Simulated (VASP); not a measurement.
Wanted: the native input for a VASP 6.6.1 run.

```yaml
Task: single point
Functional: PBEsol
Potentials_or_basis: VASP PAW PBE potentials, release 64 (Mg, O)
Cutoff: 600 eV
k_mesh: 8 × 8 × 8
Occupations: gaussian, width 0.02 eV
Spin: no spin polarisation
Dipole_correction: no
Further_INCAR_settings: ALGO = Normal; EDIFF = 1e-06; NBANDS = 11
```

The structure of MgO lies in POSCAR:

```
MgO
1.0
    0.0000000000      2.0863042966      2.1207675876
    2.0863042966      0.0000000000      2.1207675876
    2.0863042966      2.0863042966      0.0000000000
Mg O
1 1
Direct
    0.0000000000      0.0000000000      0.0000000000
    0.5000000000      0.5000000000      0.5000000000
```

This cell differs from its parent crystal: strained cell.

One way to write it, as run:

INCAR

```
SYSTEM = MgO
PREC = Accurate
ENCUT = 600
EDIFF = 1E-6
ISMEAR = 0
SIGMA = 0.02
LREAL = .FALSE.
LASPH = .TRUE.
NELM = 120
ALGO = Normal
ISIF = 2
LWAVE = .FALSE.
LCHARG = .FALSE.
GGA = PS
NBANDS = 11
GGA_COMPAT = .FALSE.
```

KPOINTS

```
regular mesh
0
G
  8 8 8
  0 0 0
```

Potentials or basis: VASP PAW PBE potentials, release 64 (Mg, O).

The run is started by

```bash
$ cat potpaw_PBE.64/Mg/POTCAR potpaw_PBE.64/O/POTCAR > POTCAR
$ mpirun -np 1 vasp_std > vasp.out
```

Results of the run:

* Pressure: 1.5 GPa
* Band gap on the k mesh: 4.73 eV

Caveat: the cell differs from its parent crystal (strained cell); the PAW data sets were made with another functional, which shifts forces and pressure a little.

Run time: 8.5 s on 1 thread of Intel Xeon 8481C (shared host), peak memory 0.15 GiB.
